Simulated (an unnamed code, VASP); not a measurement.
## Two plane-wave programs on Be

Contents of INCAR:

```
ALGO = Normal ; EDIFF = 1E-6
EDIFFG = -0.001 ; ENCUT = 600
GGA = PE ; IBRION = 2
ISIF = 3 ; ISMEAR = -1
LASPH = T ; LCHARG = F
LREAL = F ; LWAVE = F
NELM = 100 ; NSW = 80
PREC = Accurate ; SIGMA = 0.15
```

Contents of KPOINTS:

```
k-points
0
Gamma
  10 10 10
```

File POSCAR:

```
Be
1.0
    2.9995168774      1.7317718766      2.1031720844
   -2.9995168774      1.7317718766      2.1031720844
    0.0000000000     -3.4635437532      2.1031720844
Be
8
Direct
    0.8074739732      0.1925260268      0.5000000000
    0.6956661456      0.3043338544      0.0000000000
    0.2540049110      0.2540049110      0.2540049110
    0.1925260268      0.5000000000      0.8074739732
    0.5000000000      0.8074739732      0.1925260268
    0.7459950890      0.7459950890      0.7459950890
    0.0000000000      0.6956661456      0.3043338544
    0.3043338544      0.0000000000      0.6956661456
```

Input for the unnamed code:

```yaml
crystal:
  lattice:
    - [2.9995168774, 1.7317718766, 2.1031720844]
    - [-2.9995168774, 1.7317718766, 2.1031720844]
    - [0.0, -3.4635437532, 2.1031720844]
  atoms:
    - { symbol: Be, position: [0.8074739732, 0.1925260268, 0.5] }
    - { symbol: Be, position: [0.6956661456, 0.3043338544, 0.0] }
    - { symbol: Be, position: [0.254004911, 0.254004911, 0.254004911] }
    - { symbol: Be, position: [0.1925260268, 0.5, 0.8074739732] }
    - { symbol: Be, position: [0.5, 0.8074739732, 0.1925260268] }
    - { symbol: Be, position: [0.745995089, 0.745995089, 0.745995089] }
    - { symbol: Be, position: [0.0, 0.6956661456, 0.3043338544] }
    - { symbol: Be, position: [0.3043338544, 0.0, 0.6956661456] }
basis:
  ecutwfc: 420
kpoints:
  mp_grid: { grid: [10, 10, 10] }
hamiltonian:
  xc: pbe
scf:
  occupations: { method: fermi_dirac, width: 0.15 }
output:
  forces: true
  stress: true
  eigenvalues: true
relax:
  adjacent_minimum: "off"
  f_tol: 0.001
  max_steps: 60
  cell: { stress_tol: 0.01 }
```

Alike in both runs: task relaxation of cell and atoms; functional PBE; k mesh 10 × 10 × 10; occupations fermi-dirac, width 0.15 eV; no spin polarisation.

|  | VASP | unnamed code |
| --- | --- | --- |
| version | VASP 6.6.1 | unnamed code |
| potentials or method | VASP PAW PBE potentials, release 64 (Be) | scalar-relativistic, plane waves, PAW |
| plane-wave cutoff (eV) | 600 | 420 |
| valence electrons in the cell | 16 | 16 |

```csv
,VASP,unnamed code,unnamed code less VASP
"gap on the k mesh at the Fermi level, each at its own relaxed structure (eV)",none,none,-
relaxed volume (Å³/atom),8.21,8.20,-0.010
relaxed length of the cell vector where the two differ most in proportion (Å),4.055,4.053,-0.0017
```

A gap of «none» marks a metal or a gap that the smearing closes.

Run times:

|  | unnamed code | VASP |
| --- | --- | --- |
| wall time | 49 s | not given |
| run on | 1 thread | 1 core |
| processor | Intel Xeon Platinum 8488C (Sapphire Rapids) | Intel Xeon 6975P-C (Granite Rapids) |
| launch command | `dft run input.yaml --threads 1 --pin off --max-ram 2048MiB --backend cpu --events-out ev --progress --plain --runs-dir out` | `mpirun -np 1 vasp_std > vasp.out` |

Each run was timed once on a host shared with other jobs, which can slow it. The unnamed code's time covers its whole relaxation, of 7 steps. The unnamed code was a development build. These times show the scale of the cost.
